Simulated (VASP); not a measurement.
Cd3SnO, 5 atoms in the cell. The structure is cubic, space group Pm-3m (No. 221). The conventional cell has a = 4.737 Å, b = 4.737 Å, c = 4.737 Å, α = 90.00°, β = 90.00°, γ = 90.00°. Cd (site symmetry 4/mmm) has 2 O at 2.37 Å within 3.1 Å. Within 4.4 Å of Sn (site symmetry m-3m) lie 12 Cd at 3.35 Å and 8 O at 4.10 Å. O (site symmetry m-3m) has 6 Cd at 2.37 Å within 3.1 Å. The cell was generated, and may not be a known phase.

- Program: VASP 6.6.1
- Task: single point
- Functional: PBE
- Potentials or basis: VASP PAW PBE potentials, release 64 (Cd, Sn_d, O)
- Cutoff: 600 eV
- k mesh: 3 × 3 × 3
- Occupations: gaussian, width 0.15 eV
- Spin: no spin polarisation
- Dipole correction: no
- Further INCAR settings: ALGO = Normal; EDIFF = 1e-06; NBANDS = 36

Potentials or basis: VASP PAW PBE potentials, release 64 (Cd, Sn_d, O).

The run is started by

```sh
$ cat potpaw_PBE.64/Cd/POTCAR potpaw_PBE.64/Sn_d/POTCAR potpaw_PBE.64/O/POTCAR > POTCAR
$ mpirun -np 1 vasp_std > vasp.out
```

Hardware: 1 thread of Intel Xeon 8481C (shared host).

Estimate the wall time of this run.

It took 15 s on 1 thread of Intel Xeon 8481C, with other jobs on the host, peak memory 0.24 GiB. Counts: scf iterations 13, k points 4.
